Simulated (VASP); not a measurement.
# TiS2 in VASP: single point with PBE

Aim: the single point of TiS2 with PBE.

Everything below comes from runs of VASP 6.6.1. Logs are shortened: lines on timing, memory, paths and dates and some standing lists are left out, and cuts for length are marked.

### 1 The cell of the first run

The cell holds a slab with vacuum, 3 atoms: a = 3.387 Å, b = 3.387 Å, c = 21.060 Å, α = 90.00°, β = 90.00°, γ = 120.00°.

### 2 Single point, PBE

INCAR reads:

```
  PREC = Accurate
  ENCUT = 400
  EDIFF = 1E-6
  ISMEAR = 0
  SIGMA = 0.04
  LREAL = F
  LASPH = T
  NELM = 120
  ALGO = Normal
  ISIF = 2
  LWAVE = F
  LCHARG = F
  LDIPOL = T
  IDIPOL = 3
  DIPOL = 0.5 0.5 0.421
  GGA = PE
  NBANDS = 19
  GGA_COMPAT = F
  NELMDL = -8
```

KPOINTS reads:

```
Automatic mesh
0
Gamma
  12 12 1
```

POSCAR reads:

```
TiS2
1.0
    3.3872458982      0.0000000000      0.0000000000
   -1.6936229491      2.9334409967      0.0000000000
    0.0000000000      0.0000000000     21.0600000000
S Ti
2 1
Direct
    0.3333333333      0.6666666667      0.3533447609
    0.6666666667      0.3333333333      0.4879802416
    0.0000000000      0.0000000000      0.4204380575
```

Potentials or basis: VASP PAW PBE potentials, release 64 (S, Ti_sv).

The run is started by

```bash
> cat potpaw_PBE.64/S/POTCAR potpaw_PBE.64/Ti_sv/POTCAR > POTCAR
> mpirun -np 1 vasp_std > vasp.out
```

OUTCAR:

```text
PREC = Accurate
   ENCUT = 400
   EDIFF = 1E-6
   ISMEAR = 0
   LREAL = F
   LASPH = T
   NELM = 120
   ISIF = 2
   GGA = PE
   NELMDL = -8

 ion  position               nearest neighbor table
   1  0.333  0.667  0.353-   3 2.41   3 2.41   3 2.41
   2  0.667  0.333  0.488-   3 2.42   3 2.42   3 2.42
   3  0.000  0.000  0.420-   1 2.41   1 2.41   1 2.41   2 2.42   2 2.42   2 2.42

  LATTYP: Found a hexagonal cell.
 ALAT       =     3.3872458982
 C/A-ratio  =     6.2174405499

  Lattice vectors:

 A1 = (   3.3872458982,   0.0000000000,   0.0000000000)
 A2 = (  -1.6936229491,   2.9334409967,   0.0000000000)
 A3 = (   0.0000000000,   0.0000000000,  21.0600000000)

Analysis of symmetry for initial positions (statically):
=====================================================================
 Subroutine PRICEL returns:
 Original cell was already a primitive cell.

 Routine SETGRP: Setting up the symmetry group for a
 hexagonal supercell.

 Subroutine GETGRP returns: Found  6 space group operations
 (whereof  6 operations were pure point group operations)
 out of a pool of 24 trial point group operations.

The static configuration has the point symmetry C_3v.

Analysis of symmetry for dynamics (positions and initial velocities):
=====================================================================
 Subroutine PRICEL returns:
 Original cell was already a primitive cell.

 Routine SETGRP: Setting up the symmetry group for a
 hexagonal supercell.

 Subroutine GETGRP returns: Found  6 space group operations
 (whereof  6 operations were pure point group operations)
 out of a pool of 24 trial point group operations.

The dynamic configuration has the point symmetry C_3v.

 Subroutine INISYM returns: Found  6 space group operations
 (whereof  6 operations are pure point group operations),
 and found     1 'primitive' translations

----------------------------------------------------------------------------------------

                                     Primitive cell

  volume of cell :     209.2582

  direct lattice vectors                    reciprocal lattice vectors
     3.387245898  0.000000000  0.000000000     0.295225097  0.170448289  0.000000000
    -1.693622949  2.933440997  0.000000000     0.000000000  0.340896579  0.000000000
     0.000000000  0.000000000 21.060000000     0.000000000  0.000000000  0.047483381

  length of vectors
     3.387245898  3.387245898 21.060000000     0.340896579  0.340896579  0.047483381

  position of ions in fractional coordinates (direct lattice)
     0.333333333  0.666666667  0.353344761
     0.666666667  0.333333333  0.487980242
     0.000000000  0.000000000  0.420438058

  ion indices of the primitive-cell ions
   primitive index   ion index
                 1           1
                 2           2
                 3           3

----------------------------------------------------------------------------------------

 KPOINTS: Automatic mesh

Automatic generation of k-mesh.
 Grid dimensions read from file:
 generate k-points for:   12   12    1

 Generating k-lattice:

  Cartesian coordinates                     Fractional coordinates (reciprocal lattice)
     0.024602091  0.014204024  0.000000000     0.083333333  0.000000000  0.000000000
     0.000000000  0.028408048  0.000000000     0.000000000  0.083333333  0.000000000
     0.000000000  0.000000000  0.047483381     0.000000000  0.000000000  1.000000000

  Length of vectors
     0.028408048  0.028408048  0.047483381

  Shift w.r.t. Gamma in fractional coordinates (k-lattice)
     0.000000000  0.000000000  0.000000000

 Subroutine IBZKPT returns following result:
 ===========================================

 Found     19 irreducible k-points:

 Following reciprocal coordinates:
            Coordinates               Weight
  0.000000  0.000000  0.000000      1.000000
  0.083333 -0.000000  0.000000      6.000000
  0.166667 -0.000000  0.000000      6.000000
  0.250000 -0.000000  0.000000      6.000000
  0.333333 -0.000000  0.000000      6.000000
  0.416667 -0.000000  0.000000      6.000000
[... 11 lines left out ...]
  0.333333  0.250000  0.000000     12.000000
  0.333333  0.333333  0.000000      2.000000
   k-points           NKPTS =     19   k-points in BZ     NKDIM =     19   number of bands    NBANDS=     19
   number of dos      NEDOS =    301   number of ions     NIONS =      3
   total plane-waves  NPLWV =  80640
   dimension x,y,z NGX =    24 NGY =   24 NGZ =  140
   dimension x,y,z NGXF=    48 NGYF=   48 NGZF=  280
   ions per type =               2   1
   NGX,Y,Z   is equivalent  to a cutoff of  11.78, 11.78, 11.05 a.u.
   NGXF,Y,Z  is equivalent  to a cutoff of  23.56, 23.56, 22.10 a.u.
 SYSTEM =  unknown system
   PREC   = accura    normal or accurate (medium, high low for compatibility)
   ISTART =      0    job   : 0-new  1-cont  2-samecut
   ICHARG =      2    charge: 1-file 2-atom 10-const
   ISPIN  =      1    spin polarized calculation?
   LNONCOLLINEAR =      F non collinear calculations
   LSORBIT =      F    spin-orbit coupling
   LASPH  =      T    aspherical Exc in radial PAW
   ENCUT  =  400.0 eV  29.40 Ry    5.42 a.u.   5.52  5.52 34.34*2*pi/ulx,y,z
   NELM   =    120;   NELMIN=  2; NELMDL= -8     # of ELM steps
   EDIFF  = 0.1E-05   stopping-criterion for ELM
   LREAL  =      F    real-space projection
   EDIFFG = 0.1E-04   stopping-criterion for IOM
   NSW    =      0    number of steps for IOM
   IBRION =     -1    ionic relax: 0-MD 1-quasi-New 2-CG
   NFREE  =      0    steps in history (QN), initial steepest desc. (CG)
   ISIF   =      2    stress and relaxation
   ISYM   =      2    0-nonsym 1-usesym 2-fastsym
   POTIM  = 0.5000    time-step for ionic-motion
   TEBEG  =    0.0;   TEEND  =   0.0 temperature during run
   PSTRESS=    0.0 pullay stress
   NELECT =      24.0000    total number of electrons
   NUPDOWN=      -1.0000    fix difference up-down
   EMIN   =  10.00;   EMAX   =-10.00  energy-range for DOS
   EFERMI =   0.00;   METHOD = LEGACY
   ISMEAR =     0;   SIGMA  =   0.04  broadening in eV -4-tet -1-fermi 0-gaus
   EFERMI_NEDOS =   21; number of points for ismear=-14 and -15
   IALGO  =     38    algorithm
   IMIX   =      4    mixing-type and parameters
     AMIX     =   0.40;   BMIX     =  1.00
     AMIX_MAG =   1.60;   BMIX_MAG =  1.00
  volume/ion in A,a.u.               =      69.75       470.71
  Fermi-wavevector in a.u.,A,eV,Ry     =   0.795398  1.503084  8.607832  0.632658
  Thomas-Fermi vector in A             =   1.901718
   LORBIT       =      0    0 simple, 1 ext, 2 COOP (PROOUT), +10 PAW based schemes
   GGA     = PE    functional components
   LHFCALC =     F    Hartree Fock is set to
   AEXX    =    0.0000 exact exchange contribution
   IVDW    =     0    specifies the selected vdW correction
   LEPSILON=     F    determine dielectric tensor
   LRPA    =     F    only Hartree local field effects (RPA)
 non-spin polarized calculation
 Gauss-broadening in eV      SIGMA  =   0.04
  energy-cutoff  :      400.00
  volume of cell :      209.26
 maximum number of plane-waves:      3869
 NGX is ok and might be reduce to    24
   NGX = 11   NGY = 11   NGZ = 69

 dipolmoment           0.000000      0.000000     -0.000001 electrons x Angstroem

 number of electron      24.0000005 magnetization

 dipolmoment           0.000000      0.000000      0.001394 electrons x Angstroem

 Free energy of the ion-electron system (eV)
  ---------------------------------------------------
  ext. energy  EPLUGINS =         0.00000000
  ---------------------------------------------------
  free energy    TOTEN  =       -19.94416280 eV

  energy without entropy =      -19.94327530  energy(sigma->0) =      -19.94371905

 E-fermi :  -2.6405     XC(G=0):  -3.2403

 val. band max:       -3.0435556570   @ k =   0.0833  -0.0000   0.0000
 cond. band min:      -2.6318177566   @ k =   0.5000  -0.0000   0.0000
 fundamental gap:      0.4117379004
 Fermi energy:        -2.6405044317

 k-point     1 :       0.0000    0.0000    0.0000
  band No.  band energies     occupation
      1     -60.3413      2.00000
      2     -36.5808      2.00000
      3     -36.5251      2.00000
      4     -36.5251      2.00000
      5     -16.2899      2.00000
      6     -15.0565      2.00000
[... 11 lines left out ...]
     18       2.5156      0.00000
     19       2.7569      0.00000

 k-point     2 :       0.0833   -0.0000    0.0000
  band No.  band energies     occupation
      1     -60.3405      2.00000
      2     -36.5789      2.00000
      3     -36.5344      2.00000
      4     -36.5272      2.00000
      5     -16.2074      2.00000
      6     -15.0294      2.00000
[... 11 lines left out ...]
     18       2.6643      0.00000
     19       2.8815      0.00000

 k-point     3 :       0.1667   -0.0000    0.0000
  band No.  band energies     occupation
      1     -60.3379      2.00000
      2     -36.5740      2.00000
      3     -36.5599      2.00000
      4     -36.5330      2.00000
      5     -15.9714      2.00000
      6     -14.9539      2.00000
[... 11 lines left out ...]
     18       3.0499      0.00000
     19       3.2372      0.00000

 k-point     4 :       0.2500   -0.0000    0.0000
  band No.  band energies     occupation
      1     -60.3346      2.00000
      2     -36.5947      2.00000
      3     -36.5668      2.00000
      4     -36.5409      2.00000
      5     -15.6196      2.00000
      6     -14.8467      2.00000
[... 297 lines left out ...]
     18       4.7528      0.00000
     19       5.0101      0.00000

 k-point    18 :       0.3333    0.2500    0.0000
  band No.  band energies     occupation
      1     -60.3267      2.00000
      2     -36.6378      2.00000
      3     -36.5978      2.00000
      4     -36.5506      2.00000
      5     -14.6139      2.00000
      6     -14.5540      2.00000
[... 11 lines left out ...]
     18       4.9278      0.00000
     19       5.1782      0.00000

 k-point    19 :       0.3333    0.3333    0.0000
  band No.  band energies     occupation
      1     -60.3263      2.00000
      2     -36.6208      2.00000
      3     -36.6204      2.00000
      4     -36.5497      2.00000
      5     -14.5573      2.00000
      6     -14.5279      2.00000
[... 11 lines left out ...]
     18       5.0081      0.00000
     19       5.6456      0.00000

------------------------ aborting loop because EDIFF is reached ----------------------------------------

 vacuum level on the upper side and lower side of the slab       (xc-potential included)        -0.159        -0.185

  FORCE on cell =-STRESS in cart. coord.  units (eV):
  Direction    XX          YY          ZZ          XY          YZ          ZX
  --------------------------------------------------------------------------------------
  -------------------------------------------------------------------------------------
  Total        0.6077120      0.6077120      0.4148999      0.0000000      0.0000000     -0.0000000
  in kB        4.6529241      4.6529241      3.1766657      0.0000000      0.0000000     -0.0000000
  external PRESSURE =       4.1608379 kB  Pullay stress =       0.0000000 kB

 VOLUME and BASIS-vectors are now :
 -----------------------------------------------------------------------------
  energy-cutoff  :      400.00
  volume of cell :      209.26
      direct lattice vectors                 reciprocal lattice vectors
     3.387245898  0.000000000  0.000000000     0.295225097  0.170448289  0.000000000
    -1.693622949  2.933440997  0.000000000     0.000000000  0.340896579  0.000000000
     0.000000000  0.000000000 21.060000000     0.000000000  0.000000000  0.047483381

 POSITION                                       TOTAL-FORCE (eV/Angst)
 -----------------------------------------------------------------------------------
     -0.00000      1.95563      7.44144        -0.000000      0.000000     -0.216122
      1.69362      0.97781     10.27686         0.000000     -0.000000      0.147157
      0.00000      0.00000      8.85443         0.000000     -0.000000      0.068964
 -----------------------------------------------------------------------------------
    total drift:                                0.000000      0.000000     -0.000876

  FREE ENERGIE OF THE ION-ELECTRON SYSTEM (eV)
  ---------------------------------------------------
  free  energy   TOTEN  =       -19.9441628021 eV

  energy  without entropy=      -19.9432753034  energy(sigma->0) =      -19.94371905

 vacuum level on the upper side and lower side of the slab         2.942         2.915
```

Run time: 2.9 min. Hardware: 1 thread of Intel Xeon 8481C, shared host; peak memory 0.27 GiB.

What came out:

```yaml
Free_energy: -19.9442 eV
Largest_force: 0.216 eV/Å
Band_gap_on_the_k_mesh: zero (filled and empty bands overlap)
```

Forces in eV/Å, atoms in the order of the input:
```
S    0.000  0.000 -0.216
S    0.000  0.000  0.147
Ti   0.000  0.000  0.069
```

The gap in the log of VASP goes by the Fermi energy; the results here count the filled bands.